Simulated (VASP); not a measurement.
Runs of VASP 6.6.1 on Cs. The structure is that of space group P6_3/mmc (No. 194), or close to it. The cells are those of the table. This isn't the form of Cs at room conditions, which is bcc.

```csv
cell,k mesh,gap on the mesh (eV),pressure (GPa)
"a = 5.529, b = 5.529, c = 18.106 Å, angles 90.0, 90.0, 120.0°, 4 atoms",8 × 8 × 2,none,(a)
"a = 5.451, b = 5.451, c = 17.851 Å, angles 90.0, 90.0, 120.0°, 4 atoms",8 × 8 × 2,none,0.2
"a = 5.604, b = 5.604, c = 18.354 Å, angles 90.0, 90.0, 120.0°, 4 atoms",7 × 7 × 2,none,0.0
"a = 5.371, b = 5.371, c = 17.589 Å, angles 90.0, 90.0, 120.0°, 4 atoms",8 × 8 × 2,none,0.3
```

Alike in all rows: task single point; level BLYP; potentials or basis VASP PAW PBE potentials, release 64 (Cs_sv); no spin polarisation; cutoff (eV) 520; smearing fermi-dirac 0.1 eV.

Problem. Estimate the missing entries.

Solution. (a) 0.1.

Caveats: the PAW data sets were made with another functional, which shifts forces and pressure a little; spin-orbit coupling is left out, which moves the levels of the heavy elements.

A k mesh can miss the band edges, and the runs leave out spin-orbit coupling on Cs.

A gap of «none» marks levels without a gap at the run's occupations.

Run times: 4 timed runs behind this (BLYP single point; inputs of 4 atoms) took 4.5 to 6.1 min of wall time each, on one MPI rank of Intel Xeon 8481C. Launch command: `mpirun -np 1 vasp_std > vasp.out`. The hosts were shared, so the times are rough.
